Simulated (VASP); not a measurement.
A run of VASP 6.6.1:

Contents of INCAR:

```
PREC = Accurate
ENCUT = 500
EDIFF = 1E-6
ISMEAR = -1
SIGMA = 0.15
LREAL = False
LASPH = True
NELM = 120
ALGO = Normal
ISIF = 2
LWAVE = False
LCHARG = False
NBANDS = 16
GGA_COMPAT = False
```

File KPOINTS:

```
Automatic mesh
0
Gamma
  12 12 12
```

File POSCAR:

```
AlRu
1.0
    2.9551751799      0.0000000000      0.0000000000
    0.0000000000      2.9551751799      0.0000000000
    0.0000000000      0.0000000000      2.9551751799
Al Ru
1 1
Direct
    0.0000000000      0.0000000000      0.0000000000
    0.5000000000      0.5000000000      0.5000000000
```

Potentials or basis: VASP PAW LDA potentials, release 64 (Al, Ru_pv).

Run with:

```sh
$ cat potpaw_LDA.64/Al/POTCAR potpaw_LDA.64/Ru_pv/POTCAR > POTCAR
$ mpirun -np 1 vasp_std > vasp.out
```

Hardware: 1 thread of Intel Xeon 8481C (shared host).

Task: Estimate the wall time of this run.

Result: Wall time 14 s on 1 thread of Intel Xeon 8481C, on a shared host, peak memory 0.15 GiB. Counts: scf iterations 11, k points 84.
